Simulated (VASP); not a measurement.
Wanted: the native input for a VASP 6.6.1 run.

| Property | Result |
| --- | --- |
| Task | single point |
| Functional | PBE |
| Potentials or basis | VASP PAW PBE potentials, release 64 (Sn_d, O) |
| Cutoff | 520 eV |
| k mesh | 12 × 12 × 12 |
| Occupations | gaussian, width 0.05 eV |
| Spin | no spin polarisation |
| Dipole correction | no |
| Further INCAR settings | ALGO = Normal; EDIFF = 1e-06; NBANDS = 20 |

The structure of SnO2 lies in POSCAR:

```
SnO2
1.0
    1.6437000000      0.9489906375      4.7871000000
   -1.6437000000      0.9489906375      4.7871000000
    0.0000000000     -1.8979812749      4.7871000000
Sn O
1 2
Direct
    0.5000000000      0.5000000000      0.5000000000
    0.2348826742      0.2348826742      0.2348826742
    0.7651173258      0.7651173258      0.7651173258
```

The input as run:

INCAR

```
SYSTEM = SnO2
PREC     = Accurate       ! precision mode
ENCUT    = 520            ! plane-wave cutoff, eV
EDIFF    = 1E-6           ! SCF threshold, eV
ISMEAR   = 0              ! smearing method
SIGMA    = 0.05           ! smearing width, eV
LREAL    = .FALSE.        ! projectors in reciprocal space
LASPH    = .TRUE.         ! aspherical terms in the spheres
NELM     = 80             ! most SCF steps
ALGO     = Normal         ! electronic algorithm
ISIF     = 2              ! what is computed and relaxed
LWAVE    = .FALSE.        ! write WAVECAR
LCHARG   = .FALSE.        ! write CHGCAR
GGA      = PE             ! functional
NBANDS   = 20             ! bands
```

KPOINTS

```
Automatic mesh
0
G
  12 12 12
  0 0 0
```

Potentials or basis: VASP PAW PBE potentials, release 64 (Sn_d, O).

Launch:

```sh
$ cat potpaw_PBE.64/Sn_d/POTCAR potpaw_PBE.64/O/POTCAR > POTCAR
$ mpirun -np 1 vasp_std > vasp.out
```

It gave:

```
Pressure               : -2.7 GPa
Largest force          : 0.081 eV/Å
Band gap on the k mesh : 1.66 eV (least direct gap 1.81 eV)
```

Caveat: spin-orbit coupling is left out, which moves the levels of the heavy elements.

Wall time 2 min on 1 thread of Intel(R) Xeon(R) 6975P-C (Granite Rapids), on a shared host, peak memory 0.34 GiB.
